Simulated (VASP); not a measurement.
# Ba3Ti3O11 in VASP: single point with PBE

Aim: the single point of Ba3Ti3O11 with PBE.

Everything below comes from runs of VASP 6.6.1. Logs are shortened: lines on timing, memory, paths and dates and some standing lists are left out, and cuts for length are marked.

## (1) The cell of the first run

The cell holds a slab with vacuum, 17 atoms: a = 4.060 Å, b = 5.757 Å, c = 23.650 Å, α = 90.00°, β = 90.00°, γ = 89.57°.

## (2) Single point, PBE

INCAR reads:

```
PREC = Accurate
ENCUT = 520
EDIFF = 1E-6
ISMEAR = 0
SIGMA = 0.05
LREAL = False
LASPH = True
NELM = 120
ALGO = Normal
ISIF = 2
LWAVE = False
LCHARG = False
LDIPOL = True
IDIPOL = 3
DIPOL = 0.5 0.5 0.500
GGA = PE
NBANDS = 80
GGA_COMPAT = False
NELMDL = -8
```

KPOINTS reads:

```
Automatic mesh
0
Gamma
  7 5 1
```

POSCAR reads:

```
Ba3Ti3O11
1.0
    4.0597679988      0.0000000000      0.0000000000
    0.0430413577      5.7564153582      0.0000000000
    0.0000000000      0.0000000000     23.6500441119
O Ba Ti
11 3 3
Direct
    0.5055119643      0.2467602429      0.3278649166
    0.5053811002      0.7650675981      0.3276840316
    0.0059206188      0.0054947882      0.3857605707
    0.5075721593      0.7510012168      0.4429920623
    0.5073360492      0.2602478205      0.4430400862
    0.0129706841      0.5061188381      0.4999951570
    0.5073343064      0.2602459854      0.5569557760
    0.5075714616      0.7509976907      0.5570039804
    0.0059189670      0.0054833006      0.6142416776
    0.5053796052      0.7650575476      0.6723172668
    0.5055114830      0.2467515093      0.6721350471
    1.0049771064      0.5058342258      0.3593138707
    1.0021650870      1.0058294248      0.5000004682
    1.0049774615      0.5058237139      0.6406943698
    0.5058923297      1.0055597612      0.3756022783
    0.4868007396      0.5059158100      0.4999993119
    0.5058911794      1.0055464090      0.6243991287
```

Potentials or basis: VASP PAW PBE potentials, release 64 (O, Ba_sv, Ti_sv).

On the command line:

```
$ cat potpaw_PBE.64/O/POTCAR potpaw_PBE.64/Ba_sv/POTCAR potpaw_PBE.64/Ti_sv/POTCAR > POTCAR
$ mpirun -np 1 vasp_std > vasp.out
```

OUTCAR:

```text
PREC = Accurate
   ENCUT = 520
   EDIFF = 1E-6
   ISMEAR = 0
   LREAL = False
   LASPH = True
   NELM = 120
   ISIF = 2
   GGA = PE
   NELMDL = -8

 ion  position               nearest neighbor table
   1  0.506  0.247  0.328-  15 1.79  12 2.62  12 2.63
   2  0.505  0.765  0.328-  15 1.79  12 2.62  12 2.64
   3  0.006  0.005  0.386-  15 2.04  15 2.04  13 2.70  12 2.94  12 2.95
   4  0.508  0.751  0.443-  16 1.95  15 2.17  13 2.84  13 2.85  12 3.15  12 3.18
   5  0.507  0.260  0.443-  16 1.95  15 2.17  13 2.82  13 2.87  12 3.17  12 3.17
   6  0.013  0.506  0.500-  16 1.92  16 2.14  13 2.88  13 2.88  12 3.33  14 3.33
   7  0.507  0.260  0.557-  16 1.95  17 2.17  13 2.82  13 2.87  14 3.17  14 3.17
   8  0.508  0.751  0.557-  16 1.95  17 2.17  13 2.84  13 2.85  14 3.15  14 3.18
   9  0.006  0.005  0.614-  17 2.04  17 2.04  13 2.70  14 2.94  14 2.95
  10  0.505  0.765  0.672-  17 1.79  14 2.62  14 2.64
  11  0.506  0.247  0.672-  17 1.79  14 2.62  14 2.63
  12  0.005  0.506  0.359-   2 2.62   1 2.62   1 2.63   2 2.64   3 2.94   3 2.95   4 3.15   5 3.17
                             5 3.17   4 3.18   6 3.33  15 3.53  15 3.53  15 3.55  15 3.56  13 4.40
  13  0.002  0.006  0.500-   3 2.70   9 2.70   7 2.82   5 2.82   8 2.84   4 2.84   8 2.85   4 2.85
                             7 2.87   5 2.87   6 2.88   6 2.88  16 3.47  16 3.50  16 3.55  15 3.57
  14  0.005  0.506  0.641-  10 2.62  11 2.62  11 2.63  10 2.64   9 2.94   9 2.95   8 3.15   7 3.17
                             7 3.17   8 3.18   6 3.33  17 3.53  17 3.53  17 3.55  17 3.56  13 4.40
  15  0.506  0.006  0.376-   2 1.79   1 1.79   3 2.04   3 2.04   4 2.17   5 2.17  12 3.53  12 3.53
                            12 3.55  12 3.56  13 3.57  13 3.58
  16  0.487  0.506  0.500-   6 1.92   8 1.95   4 1.95   7 1.95   5 1.95   6 2.14  13 3.47  13 3.50
                            13 3.55  13 3.57
  17  0.506  0.006  0.624-  10 1.79  11 1.79   9 2.04   9 2.04   8 2.17   7 2.17  14 3.53  14 3.53
                            14 3.55  14 3.56  13 3.57  13 3.58

  LATTYP: Found a simple monoclinic cell.
 ALAT       =     4.0597679988
 B/A-ratio  =     5.8254669033
 C/A-ratio  =     1.4179569547
 COS(beta)  =    -0.0074769022

  Lattice vectors:

 A1 = (   4.0597679988,   0.0000000000,   0.0000000000)
 A2 = (   0.0000000000,   0.0000000000,  23.6500441119)
 A3 = (  -0.0430413577,  -5.7564153582,   0.0000000000)

Analysis of symmetry for initial positions (statically):
=====================================================================
 Subroutine PRICEL returns:
 Original cell was already a primitive cell.

 Routine SETGRP: Setting up the symmetry group for a
 simple monoclinic supercell.

 Subroutine GETGRP returns: Found  1 space group operations
 (whereof  1 operations were pure point group operations)
 out of a pool of  4 trial point group operations.

The static configuration has the point symmetry C_1 .

Analysis of symmetry for dynamics (positions and initial velocities):
[... 157 lines left out ...]
  Thomas-Fermi vector in A             =   2.149015
   LORBIT       =      0    0 simple, 1 ext, 2 COOP (PROOUT), +10 PAW based schemes
   GGA     = PE    functional components
   LHFCALC =     F    Hartree Fock is set to
   AEXX    =    0.0000 exact exchange contribution
   IVDW    =     0    specifies the selected vdW correction
   LEPSILON=     F    determine dielectric tensor
   LRPA    =     F    only Hartree local field effects (RPA)
 non-spin polarized calculation
 Gauss-broadening in eV      SIGMA  =   0.05
  energy-cutoff  :      520.00
  volume of cell :      552.69
 maximum number of plane-waves:     14929
 NGX is ok and might be reduce to    30

 dipolmoment           0.000000      0.000000      0.000035 electrons x Angstroem

 number of electron     132.0000005 magnetization

 dipolmoment           0.000000      0.000000     -0.000071 electrons x Angstroem

 Free energy of the ion-electron system (eV)
  ---------------------------------------------------
  ext. energy  EPLUGINS =         0.00000000
  ---------------------------------------------------
  free energy    TOTEN  =      -124.99352473 eV

  energy without entropy =     -124.97034466  energy(sigma->0) =     -124.98193469

 E-fermi :  -3.1680     XC(G=0):  -4.9332

 val. band max:       -3.1696318863   @ k =   0.2857   0.0000   0.0000
 cond. band min:      -3.1673118810   @ k =  -0.2857   0.2000   0.0000
 fundamental gap:      0.0023200053
 Fermi energy:        -3.1679991692

 k-point     1 :       0.0000    0.0000    0.0000
  band No.  band energies     occupation
      1     -59.1729      2.00000
      2     -58.6129      2.00000
      3     -58.6128      2.00000
      4     -35.4490      2.00000
      5     -35.4297      2.00000
      6     -35.4143      2.00000
[... 1447 lines left out ...]
     77       1.6491      0.00000
     78       2.2599      0.00000
 [bands above 78 left out]

------------------------ aborting loop because EDIFF is reached ----------------------------------------

 vacuum level on the upper side and lower side of the slab       (xc-potential included)        -0.154        -0.155

  FORCE on cell =-STRESS in cart. coord.  units (eV):
  Direction    XX          YY          ZZ          XY          YZ          ZX
  --------------------------------------------------------------------------------------
  -------------------------------------------------------------------------------------
  Total        1.8378704      7.3525598      1.4362393     -0.8773945      0.0004614     -0.0000157
  in kB        5.3277052     21.3139456      4.1634380     -2.5434325      0.0013375     -0.0000455
  external PRESSURE =      10.2683629 kB  Pullay stress =       0.0000000 kB

 VOLUME and BASIS-vectors are now :
 -----------------------------------------------------------------------------
  energy-cutoff  :      520.00
  volume of cell :      552.69
      direct lattice vectors                 reciprocal lattice vectors
     4.059767999  0.000000000  0.000000000     0.246319494 -0.001841758  0.000000000
     0.043041358  5.756415358  0.000000000     0.000000000  0.173719222  0.000000000
     0.000000000  0.000000000 23.650044112     0.000000000  0.000000000  0.042283219

 POSITION                                       TOTAL-FORCE (eV/Angst)
 -----------------------------------------------------------------------------------
      2.06288      1.42045      7.75402         0.005751     -0.042152     -0.137288
      2.08466      4.40405      7.74974        -0.007465      0.040556     -0.135288
      0.02427      0.03163      9.12325         0.003301      0.000755     -0.051238
      2.09295      4.32307     10.47678         0.000808     -0.005203     -0.057801
      2.07087      1.49809     10.47792        -0.003133      0.006405     -0.056784
      0.07444      2.91343     11.82491        -0.027860     -0.001535      0.000130
[... 9 lines left out ...]
      1.99807      2.91226     11.82501         0.021874     -0.002775      0.000150
      2.05404      0.03193     14.76707        -0.002100      0.000358     -0.107250
 -----------------------------------------------------------------------------------
    total drift:                                0.000967      0.000681      0.000032

  FREE ENERGIE OF THE ION-ELECTRON SYSTEM (eV)
  ---------------------------------------------------
  free  energy   TOTEN  =      -124.9935247298 eV

  energy  without entropy=     -124.9703446591  energy(sigma->0) =     -124.98193469

 vacuum level on the upper side and lower side of the slab         3.795         3.794
```

OSZICAR:

```text
N       E                     dE             d eps       ncg     rms          rms(c)
DAV:   1     0.158200111923E+04    0.15820E+04   -0.63930E+04  3208   0.150E+03
DAV:   2     0.794293875367E+02   -0.15026E+04   -0.14654E+04  3712   0.414E+02
DAV:   3    -0.134731551080E+03   -0.21416E+03   -0.21150E+03  3800   0.166E+02
[... 34 lines left out ...]
DAV:  38    -0.124993512096E+03   -0.31342E-04   -0.55408E-06  2640   0.585E-03    0.422E-03
DAV:  39    -0.124993518902E+03   -0.68061E-05   -0.39437E-07  1984   0.222E-03    0.288E-03
DAV:  40    -0.124993522418E+03   -0.35156E-05   -0.24360E-07  1888   0.138E-03    0.988E-04
DAV:  41    -0.124993524095E+03   -0.16772E-05   -0.15383E-07  1928   0.115E-03    0.948E-04
DAV:  42    -0.124993524730E+03   -0.63480E-06   -0.56636E-08  1872   0.840E-04
   1 F= -.12499352E+03 E0= -.12498193E+03  d E =-.231801E-01
```

Wall time 77 min (1 thread of Oxide Virtual Turin-like, shared host); peak memory 0.95 GiB.

Results:

```yaml
Free_energy: -124.9935 eV
Largest_force: 0.144 eV/Å
Band_gap_on_the_k_mesh: zero (bands 66 and 67 overlap by 0.26 eV)
```

Forces on the atoms (eV/Å):
```
O    0.006 -0.042 -0.137
O   -0.007  0.041 -0.135
O    0.003  0.001 -0.051
O    0.001 -0.005 -0.058
O   -0.003  0.006 -0.057
O   -0.028 -0.002  0.000
O   -0.003  0.006  0.057
O    0.001 -0.005  0.058
O    0.003  0.001  0.051
O   -0.007  0.041  0.135
O    0.006 -0.042  0.137
Ba  -0.001  0.000  0.073
Ba   0.013  0.003  0.000
Ba  -0.001  0.000 -0.073
Ti  -0.002  0.000  0.107
Ti   0.022 -0.003  0.000
Ti  -0.002  0.000 -0.107
```

Levels at points of the mesh, in eV from the Fermi level:
| k point | band 63 | band 64 | band 65 | band 66 | band 67 | band 68 | band 69 | band 70 |
| --- | --- | --- | --- | --- | --- | --- | --- | --- |
| (0.00, 0.00, 0.00) | -0.46 | -0.18 | -0.03 | 0.01 | 0.10 | 0.30 | 3.32 | 3.38 |

Caveat: spin-orbit coupling is left out, which moves the levels of the heavy elements; semilocal functionals often make such compounds metallic where correlation or magnetic order opens a gap, which also shifts bond lengths.
